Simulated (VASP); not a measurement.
Input of a VASP 6.6.1 run:

The input INCAR:

```
SYSTEM = SiHC
  PREC = Accurate
  ENCUT = 600
  EDIFF = 1E-6
  ISMEAR = 0
  SIGMA = 0.1
  LREAL = .FALSE.
  LASPH = .TRUE.
  NELM = 120
  ALGO = Normal
  ISIF = 2
  LWAVE = .FALSE.
  LCHARG = .FALSE.
  GGA = PE
  NBANDS = 12
  GGA_COMPAT = .FALSE.
```

The input KPOINTS:

```
regular mesh
0
G
  6 6 6
  0 0 0
```

The input POSCAR:

```
SiHC
1.0
    3.6439270100      0.0000000000      0.0000000000
   -1.8219635100      3.1557333600      0.0000000000
    0.0000000000      0.0000000000      3.1906017500
Si H C
1 1 1
Direct
    0.3333333300      0.6666666700      0.0000000000
    0.0000000000      0.0000000000      0.5000000000
    0.6666666700      0.3333333300      0.5000000000
```

Potentials or basis: VASP PAW PBE potentials, release 64 (Si, H, C).

Command:

```console
$ cat potpaw_PBE.64/Si/POTCAR potpaw_PBE.64/H/POTCAR potpaw_PBE.64/C/POTCAR > POTCAR
$ mpirun -np 1 vasp_std > vasp.out
```

Estimate the pressure.

-25.8 GPa.

Estimate the band gap on the k mesh.

zero (an odd number of electrons rules out a gap without spin polarisation).

Stress tensor (GPa, compression positive):
```
-26.90   0.00   0.00
  0.00 -26.90   0.00
  0.00   0.00 -23.73
```

Caveat: the cell stands under tension; an odd number of electrons without spin polarisation forces a metal; a magnetic or distorted state may lie lower.

The PBE single point behind this (3 atoms in its input) needed 13 s (wall time) on one MPI rank of Intel Xeon 8481C. The host was shared, so the time is rough.
